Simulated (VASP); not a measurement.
# BaTiO3 (Amm2) in VASP: further runs

The runs below take BaTiO3 through single point, with PBE.

Everything below comes from runs of VASP 6.6.1. Logs are shortened: lines on timing, memory, paths and dates and some standing lists are left out, and cuts for length are marked.

## Step 1: The cell of the first run

It takes space group Amm2 (No. 38, orthorhombic). The conventional cell has a = 3.892 Å, b = 5.663 Å, c = 5.713 Å, α = 90.00°, β = 90.00°, γ = 90.00°. Within 3.6 Å of Ba (site symmetry mm2) lie 12 O at 2.72 to 2.99 Å and 8 Ti at 3.38 to 3.53 Å. Ti (site symmetry mm2) has 6 O at 1.81 to 2.22 Å within 2.4 Å. Within 2.6 Å of O (site symmetry mm2) lie 2 Ti at 1.96 Å. Within 2.4 Å of O (site symmetry m) lie 2 Ti at 1.81 to 2.22 Å.

## Step 2: Single point, PBE (12.59 Å³/atom)

Contents of INCAR:

```
SYSTEM = BaTiO3
ALGO = Normal
EDIFF = 1E-6
ENCUT = 520
GGA = PE
ISIF = 2
ISMEAR = 0
LASPH = .TRUE.
LCHARG = .TRUE.
LELF = .TRUE.
LREAL = .FALSE.
LVHAR = .TRUE.
LWAVE = .FALSE.
NBANDS = 28
NELM = 100
PREC = Accurate
SIGMA = 0.01
```

Contents of KPOINTS:

```
k-points
0
G
  6 6 6
  0 0 0
```

Contents of POSCAR:

```
BaTiO3
1.0
    3.8915402642      0.0000000000      0.0000000000
    0.0000000000      2.8313509086      2.8563443185
    0.0000000000     -2.8313509086      2.8563443185
Ba Ti O
1 1 3
Direct
    0.0000000000      0.0117178196      0.0117178196
    0.5000000000      0.5279341930      0.5279341930
    0.0000000000      0.4874475652      0.4874475652
    0.5000000000      0.4932581923      0.9765222300
    0.5000000000      0.9765222300      0.4932581923
```

Potentials or basis: VASP PAW PBE potentials, release 64 (Ba_sv, Ti_sv, O).

On the command line:

```
cat potpaw_PBE.64/Ba_sv/POTCAR potpaw_PBE.64/Ti_sv/POTCAR potpaw_PBE.64/O/POTCAR > POTCAR
mpirun -np 1 vasp_std > vasp.out
```

OUTCAR:

```text
SYSTEM = BaTiO3
   EDIFF = 1E-6
   ENCUT = 520
   GGA = PE
   ISIF = 2
   ISMEAR = 0
   LASPH = .TRUE.
   LREAL = .FALSE.
   NELM = 100
   PREC = Accurate

 ion  position               nearest neighbor table
   1  0.000  0.012  0.012-   3 2.72   4 2.75   5 2.75   4 2.75   5 2.75   3 2.83   3 2.83   5 2.86
                             4 2.86   5 2.86   4 2.86   3 2.99   2 3.38   2 3.38   2 3.44   2 3.44
   2  0.500  0.528  0.528-   4 1.81   5 1.81   3 1.96   3 1.96   5 2.22   4 2.22   1 3.38   1 3.38
                             1 3.44   1 3.44   1 3.44   1 3.44   1 3.53   1 3.53
   3  0.000  0.487  0.487-   2 1.96   2 1.96   1 2.72   1 2.83   1 2.83   1 2.99
   4  0.500  0.493  0.977-   2 1.81   2 2.22   1 2.75   1 2.75   1 2.86   1 2.86
   5  0.500  0.977  0.493-   2 1.81   2 2.22   1 2.75   1 2.75   1 2.86   1 2.86

  LATTYP: Found a base centered orthorhombic cell.
 ALAT       =     5.6627018172
 B/A-ratio  =     1.0088273798
 C/A-ratio  =     0.6872232354

  Lattice vectors:

 A1 = (   0.0000000000,   2.8313509086,  -2.8563443185)
 A2 = (   0.0000000000,   2.8313509086,   2.8563443185)
 A3 = (   3.8915402642,   0.0000000000,   0.0000000000)

Analysis of symmetry for initial positions (statically):
=====================================================================
 Subroutine PRICEL returns:
 Original cell was already a primitive cell.

 Routine SETGRP: Setting up the symmetry group for a
 base centered orthorhombic supercell.

 Subroutine GETGRP returns: Found  4 space group operations
 (whereof  4 operations were pure point group operations)
 out of a pool of  8 trial point group operations.

The static configuration has the point symmetry C_2v.

Analysis of symmetry for dynamics (positions and initial velocities):
=====================================================================
 Subroutine PRICEL returns:
 Original cell was already a primitive cell.

 Routine SETGRP: Setting up the symmetry group for a
 base centered orthorhombic supercell.

 Subroutine GETGRP returns: Found  4 space group operations
 (whereof  4 operations were pure point group operations)
 out of a pool of  8 trial point group operations.

The dynamic configuration has the point symmetry C_2v.

 Subroutine INISYM returns: Found  4 space group operations
 (whereof  4 operations are pure point group operations),
 and found     1 'primitive' translations

----------------------------------------------------------------------------------------

                                     Primitive cell

  volume of cell :      62.9442

  direct lattice vectors                    reciprocal lattice vectors
     3.891540264  0.000000000  0.000000000     0.256967661  0.000000000  0.000000000
     0.000000000  2.831350909  2.856344319     0.000000000  0.176594148  0.175048924
     0.000000000 -2.831350909  2.856344319     0.000000000 -0.176594148  0.175048924

  length of vectors
     3.891540264  4.021846694  4.021846694     0.256967661  0.248651601  0.248651601

  position of ions in fractional coordinates (direct lattice)
     0.000000000  0.011717820  0.011717820
     0.500000000  0.527934193  0.527934193
     0.000000000  0.487447565  0.487447565
     0.500000000  0.493258192  0.976522230
     0.500000000  0.976522230  0.493258192

  ion indices of the primitive-cell ions
   primitive index   ion index
                 1           1
                 2           2
                 3           3
                 4           4
                 5           5

----------------------------------------------------------------------------------------

 KPOINTS: k-points

Automatic generation of k-mesh.
 Grid dimensions read from file:
 generate k-points for:    6    6    6

 Generating k-lattice:

  Cartesian coordinates                     Fractional coordinates (reciprocal lattice)
     0.042827944  0.000000000  0.000000000     0.166666667  0.000000000  0.000000000
     0.000000000  0.029432358  0.029174821     0.000000000  0.166666667 -0.000000000
     0.000000000 -0.029432358  0.029174821     0.000000000 -0.000000000  0.166666667

  Length of vectors
     0.042827944  0.041441934  0.041441934

  Shift w.r.t. Gamma in fractional coordinates (k-lattice)
     0.000000000  0.000000000  0.000000000

 Subroutine IBZKPT returns following result:
 ===========================================

 Found     52 irreducible k-points:

 Following reciprocal coordinates:
            Coordinates               Weight
  0.000000  0.000000  0.000000      1.000000
  0.166667  0.000000  0.000000      2.000000
  0.333333  0.000000  0.000000      2.000000
  0.500000  0.000000  0.000000      1.000000
  0.000000  0.166667 -0.000000      4.000000
  0.166667  0.166667 -0.000000      8.000000
[... 16 lines left out ...]
  0.333333  0.333333  0.166667      8.000000
  0.500000  0.333333  0.166667      4.000000
 [... further k-points ...]
   k-points           NKPTS =     52   k-points in BZ     NKDIM =     52   number of bands    NBANDS=     28
   number of dos      NEDOS =    301   number of ions     NIONS =      5
   total plane-waves  NPLWV =  27000
   dimension x,y,z NGX =    30 NGY =   30 NGZ =   30
   dimension x,y,z NGXF=    60 NGYF=   60 NGZF=   60
   ions per type =               1   1   3
   NGX,Y,Z   is equivalent  to a cutoff of  12.82, 12.40, 12.40 a.u.
   NGXF,Y,Z  is equivalent  to a cutoff of  25.63, 24.80, 24.80 a.u.
 SYSTEM =  BaTiO3
   PREC   = accura    normal or accurate (medium, high low for compatibility)
   ISTART =      0    job   : 0-new  1-cont  2-samecut
   ICHARG =      2    charge: 1-file 2-atom 10-const
   ISPIN  =      1    spin polarized calculation?
   LNONCOLLINEAR =      F non collinear calculations
   LSORBIT =      F    spin-orbit coupling
   LASPH  =      T    aspherical Exc in radial PAW
   ENCUT  =  520.0 eV  38.22 Ry    6.18 a.u.   7.24  7.48  7.48*2*pi/ulx,y,z
   NELM   =    100;   NELMIN=  2; NELMDL= -5     # of ELM steps
   EDIFF  = 0.1E-05   stopping-criterion for ELM
   LREAL  =      F    real-space projection
   EDIFFG = 0.1E-04   stopping-criterion for IOM
   NSW    =      0    number of steps for IOM
   IBRION =     -1    ionic relax: 0-MD 1-quasi-New 2-CG
   NFREE  =      0    steps in history (QN), initial steepest desc. (CG)
   ISIF   =      2    stress and relaxation
   ISYM   =      2    0-nonsym 1-usesym 2-fastsym
   POTIM  = 0.5000    time-step for ionic-motion
   TEBEG  =    0.0;   TEEND  =   0.0 temperature during run
   PSTRESS=    0.0 pullay stress
   NELECT =      40.0000    total number of electrons
   NUPDOWN=      -1.0000    fix difference up-down
   EMIN   =  10.00;   EMAX   =-10.00  energy-range for DOS
   EFERMI =   0.00;   METHOD = LEGACY
   ISMEAR =     0;   SIGMA  =   0.01  broadening in eV -4-tet -1-fermi 0-gaus
   EFERMI_NEDOS =   21; number of points for ismear=-14 and -15
   IALGO  =     38    algorithm
   IMIX   =      4    mixing-type and parameters
     AMIX     =   0.40;   BMIX     =  1.00
     AMIX_MAG =   1.60;   BMIX_MAG =  1.00
  volume/ion in A,a.u.               =      12.59        84.95
  Fermi-wavevector in a.u.,A,eV,Ry     =   1.407482  2.659756 26.953224  1.981006
  Thomas-Fermi vector in A             =   2.529737
   LORBIT       =      0    0 simple, 1 ext, 2 COOP (PROOUT), +10 PAW based schemes
   GGA     = PE    functional components
   LHFCALC =     F    Hartree Fock is set to
   AEXX    =    0.0000 exact exchange contribution
   IVDW    =     0    specifies the selected vdW correction
   LEPSILON=     F    determine dielectric tensor
   LRPA    =     F    only Hartree local field effects (RPA)
 non-spin polarized calculation
 Gauss-broadening in eV      SIGMA  =   0.01
  energy-cutoff  :      520.00
  volume of cell :       62.94
 maximum number of plane-waves:      1719
 NGX is ok and might be reduce to    30

 number of electron      40.0000020 magnetization

 Free energy of the ion-electron system (eV)
  ---------------------------------------------------
  ext. energy  EPLUGINS =         0.00000000
  ---------------------------------------------------
  free energy    TOTEN  =       -39.87453164 eV

  energy without entropy =      -39.87453164  energy(sigma->0) =      -39.87453164

 E-fermi :   4.0429     XC(G=0): -11.3279

 val. band max:        3.9689036915   @ k =   0.5000   0.5000   0.5000
 cond. band min:       6.4720347481   @ k =   0.0000   0.0000   0.0000
 fundamental gap:      2.5031310566
 Fermi energy:         4.0428993938

 k-point     1 :       0.0000    0.0000    0.0000
  band No.  band energies     occupation
      1     -52.1391      2.00000
      2     -28.4767      2.00000
      3     -28.4600      2.00000
      4     -28.3673      2.00000
      5     -20.8643      2.00000
      6     -12.9462      2.00000
[... 20 lines left out ...]
     27       9.2268      0.00000
     28      11.4545      0.00000

 k-point     2 :       0.1667    0.0000    0.0000
  band No.  band energies     occupation
      1     -52.1386      2.00000
      2     -28.4759      2.00000
      3     -28.4592      2.00000
      4     -28.3863      2.00000
      5     -20.8269      2.00000
      6     -12.9690      2.00000
[... 20 lines left out ...]
     27       9.7606      0.00000
     28      12.1287      0.00000

 k-point     3 :       0.3333    0.0000    0.0000
  band No.  band energies     occupation
      1     -52.1378      2.00000
      2     -28.4744      2.00000
      3     -28.4576      2.00000
      4     -28.4240      2.00000
      5     -20.7502      2.00000
      6     -13.1171      2.00000
[... 20 lines left out ...]
     27      10.8520      0.00000
     28      12.3215      0.00000

 k-point     4 :       0.5000    0.0000    0.0000
  band No.  band energies     occupation
      1     -52.1374      2.00000
      2     -28.4737      2.00000
      3     -28.4567      2.00000
      4     -28.4429      2.00000
      5     -20.7108      2.00000
      6     -13.2159      2.00000
[... 578 lines left out ...]
     27      11.5698      0.00000
     28      12.5404      0.00000

 k-point    23 :       0.3333    0.3333    0.1667
  band No.  band energies     occupation
      1     -52.1368      2.00000
      2     -28.5061      2.00000
      3     -28.4748      2.00000
      4     -28.4208      2.00000
      5     -20.6696      2.00000
      6     -12.7371      2.00000
[... 20 lines left out ...]
     27      12.2834      0.00000
     28      12.4783      0.00000

 k-point    24 :       0.5000    0.3333    0.1667
  band No.  band energies     occupation
      1     -52.1364      2.00000
      2     -28.5051      2.00000
      3     -28.4738      2.00000
      4     -28.4392      2.00000
      5     -20.6414      2.00000
      6     -12.6955      2.00000
[... 20 lines left out ...]
     27      12.2954      0.00000
     28      12.6765      0.00000

 [... further k-points ...]

------------------------ aborting loop because EDIFF is reached ----------------------------------------

  FORCE on cell =-STRESS in cart. coord.  units (eV):
  Direction    XX          YY          ZZ          XY          YZ          ZX
  --------------------------------------------------------------------------------------
  -------------------------------------------------------------------------------------
  Total        5.0899418      5.2553276      4.8437706      0.0000000      0.0000000      0.0000000
  in kB      129.5590106    133.7687266    123.2929856      0.0000000      0.0000000      0.0000000
  external PRESSURE =     128.8735743 kB  Pullay stress =       0.0000000 kB

 VOLUME and BASIS-vectors are now :
 -----------------------------------------------------------------------------
  energy-cutoff  :      520.00
  volume of cell :       62.94
      direct lattice vectors                 reciprocal lattice vectors
     3.891540264  0.000000000  0.000000000     0.256967661  0.000000000  0.000000000
     0.000000000  2.831350909  2.856344319     0.000000000  0.176594148  0.175048924
     0.000000000 -2.831350909  2.856344319     0.000000000 -0.176594148  0.175048924

 POSITION                                       TOTAL-FORCE (eV/Angst)
 -----------------------------------------------------------------------------------
      0.00000      0.00000      0.06694         0.000000     -0.000000     -0.136804
      1.94577      0.00000      3.01592         0.000000     -0.000000     -0.876200
      0.00000      0.00000      2.78464         0.000000     -0.000000     -0.047578
      1.94577     -1.36829      4.19820         0.000000     -0.561727      0.530291
      1.94577      1.36829      4.19820         0.000000      0.561727      0.530291
 -----------------------------------------------------------------------------------
    total drift:                                0.000000      0.000000      0.000159

  FREE ENERGIE OF THE ION-ELECTRON SYSTEM (eV)
  ---------------------------------------------------
  free  energy   TOTEN  =       -39.8745316382 eV

  energy  without entropy=      -39.8745316382  energy(sigma->0) =      -39.87453164
```

Wall time 47 s (1 thread of Intel Xeon 6975P-C (Granite Rapids), shared host); peak memory 0.23 GiB.

Results:

- Free energy: -39.8745 eV
- Pressure: 12.9 GPa
- Largest force: 0.876 eV/Å
- Band gap on the k mesh: 2.50 eV (least direct gap 3.01 eV)

Forces in eV/Å, atoms in the order of the input:
```
Ba   0.000  0.000 -0.137
Ti   0.000  0.000 -0.876
O    0.000  0.000 -0.048
O    0.000 -0.562  0.530
O    0.000  0.562  0.530
```

Stress tensor (GPa, compression positive):
```
12.96  0.00  0.00
 0.00 13.38  0.00
 0.00  0.00 12.33
```

Caveat: the cell stands under pressure; spin-orbit coupling is left out, which moves the levels of the heavy elements. Expect the measured gap to be larger: semilocal functionals such as PBE lack the derivative discontinuity.

## Step 3: Single point, PBE

This run uses another cell than the first one, of 13.02 Å³/atom.

Contents of INCAR:

```
ALGO = Normal
EDIFF = 1E-6
ENCUT = 520
GGA = PE
ISIF = 2
ISMEAR = 0
LASPH = True
LCHARG = False
LREAL = False
LWAVE = False
NBANDS = 28
NELM = 60
PREC = Accurate
SIGMA = 0.01
```

Contents of KPOINTS:

```
k-points
0
Gamma
  6 6 6
```

Contents of POSCAR:

```
BaTiO3
1.0
    3.9634143856      0.0000000000      0.0000000000
    0.0000000000      2.8577462235      2.8742108777
    0.0000000000     -2.8577462235      2.8742108777
Ba Ti O
1 1 3
Direct
    0.0000000000      0.0084123025      0.0084123025
    0.5000000000      0.5239607255      0.5239607255
    0.0000000000      0.4903884368      0.4903884368
    0.5000000000      0.4939726215      0.9801459137
    0.5000000000      0.9801459137      0.4939726215
```

Potentials or basis: VASP PAW PBE potentials, release 64 (Ba_sv, Ti_sv, O).

On the command line:

```
cat potpaw_PBE.64/Ba_sv/POTCAR potpaw_PBE.64/Ti_sv/POTCAR potpaw_PBE.64/O/POTCAR > POTCAR
mpirun -np 1 vasp_std > vasp.out
```

It took 49 s on 1 thread of Intel Xeon 6975P-C (Granite Rapids), shared host; peak memory 0.23 GiB.

It converged, with:

```yaml
Free_energy: -40.0201 eV
Pressure: 4.9 GPa
Largest_force: 0.155 eV/Å
Band_gap_on_the_k_mesh: 2.25 eV (least direct gap 2.70 eV)
```

Forces in eV/Å, atoms in the order of the input:
```
Ba   0.000  0.000 -0.021
Ti   0.000  0.000 -0.134
O    0.000  0.000 -0.034
O    0.000 -0.123  0.094
O    0.000  0.123  0.094
```

Stress tensor (GPa, compression positive):
```
4.81 0.00 0.00
0.00 5.03 0.00
0.00 0.00 4.84
```

Levels at points of the mesh, in eV from the valence-band top:
```
           k point  band 16  band 17  band 18  band 19  band 20  band 21  band 22  band 23  band 24  band 25
(0.00, 0.00, 0.00)    -1.36    -1.13    -0.58    -0.54    -0.46     2.25     2.48     2.55     4.38     4.44
(0.50, 0.00, 0.00)    -2.19    -1.68    -1.54    -1.23    -1.09     2.65     3.67     3.87     4.36     5.86
(0.00, 0.50, 0.00)    -1.89    -1.85    -1.69    -0.98    -0.80     2.47     3.73     3.75     4.37     6.07
(0.50, 0.50, 0.00)    -2.65    -1.70    -0.96    -0.93    -0.08     3.78     3.80     4.13     4.81     7.67
(0.00, 0.50, 0.50)    -2.69    -1.62    -0.94    -0.86    -0.29     3.73     3.78     4.04     5.13     7.56
(0.50, 0.50, 0.50)    -2.43    -2.40    -0.21    -0.02     0.00     4.25     4.29     4.42     6.40     6.57
```

Caveat: the cell stands under pressure; spin-orbit coupling is left out, which moves the levels of the heavy elements. A k mesh can miss the band edges.

## Step 4: Single point, PBE (12.99 Å³/atom)

This run uses another cell than the first one, of 12.99 Å³/atom.

Contents of INCAR:

```
PREC = Accurate
ENCUT = 520
EDIFF = 1E-6
ISMEAR = 0
SIGMA = 0.01
LREAL = F
LASPH = T
NELM = 60
ALGO = Normal
ISIF = 2
LWAVE = F
LCHARG = F
GGA = PE
NBANDS = 28
```

Contents of KPOINTS:

```
Automatic mesh
0
Gamma
  6 6 6
```

Contents of POSCAR:

```
BaTiO3
1.0
    3.9325068564      0.0000000000      0.0000000000
    0.0000000000      2.8611567927      2.8864133105
    0.0000000000     -2.8611567927      2.8864133105
Ba Ti O
1 1 3
Direct
    0.0000000000      0.0117178196      0.0117178196
    0.5000000000      0.5279341930      0.5279341930
    0.0000000000      0.4874475652      0.4874475652
    0.5000000000      0.4932581923      0.9765222300
    0.5000000000      0.9765222300      0.4932581923
```

On the command line:

```
cat potpaw_PBE.64/Ba_sv/POTCAR potpaw_PBE.64/Ti_sv/POTCAR potpaw_PBE.64/O/POTCAR > POTCAR
mpirun -np 1 vasp_std > vasp.out
```

Run time: 56 s. Hardware: 1 thread of Intel Xeon 6975P-C (Granite Rapids), shared host; peak memory 0.23 GiB.

The run converged. Its results:

- Free energy: -39.9990 eV
- Pressure: 6.8 GPa
- Largest force: 0.465 eV/Å
- Band gap on the k mesh: 2.42 eV (least direct gap 2.95 eV)

Forces in eV/Å, atoms in the order of the input:
```
Ba   0.000  0.000 -0.089
Ti   0.000  0.000 -0.465
O    0.000  0.000 -0.011
O    0.000 -0.284  0.282
O    0.000  0.284  0.282
```

Stress tensor (GPa, compression positive):
```
6.78 0.00 0.00
0.00 7.04 0.00
0.00 0.00 6.51
```

Levels at points of the mesh, in eV from the valence-band top:
```tsv
k point	band 17	band 18	band 19	band 20	band 21	band 22	band 23	band 24
(0.00, 0.00, 0.00)	-1.16	-0.71	-0.63	-0.53	2.42	2.76	2.79	4.60
(0.50, 0.00, 0.00)	-1.70	-1.49	-1.35	-1.20	2.88	3.77	4.05	4.55
(0.00, 0.50, 0.00)	-1.85	-1.68	-1.06	-0.82	2.69	3.86	3.87	4.59
(0.50, 0.50, 0.00)	-1.69	-0.98	-0.93	-0.08	3.90	3.93	4.26	4.88
(0.00, 0.50, 0.50)	-1.58	-0.98	-0.86	-0.36	3.84	3.94	4.11	5.34
(0.50, 0.50, 0.50)	-2.38	-0.28	-0.04	0.00	4.31	4.37	4.55	6.37
```

Caveat: the cell stands under pressure; spin-orbit coupling is left out, which moves the levels of the heavy elements.

(Continued in part 2 of 2.)
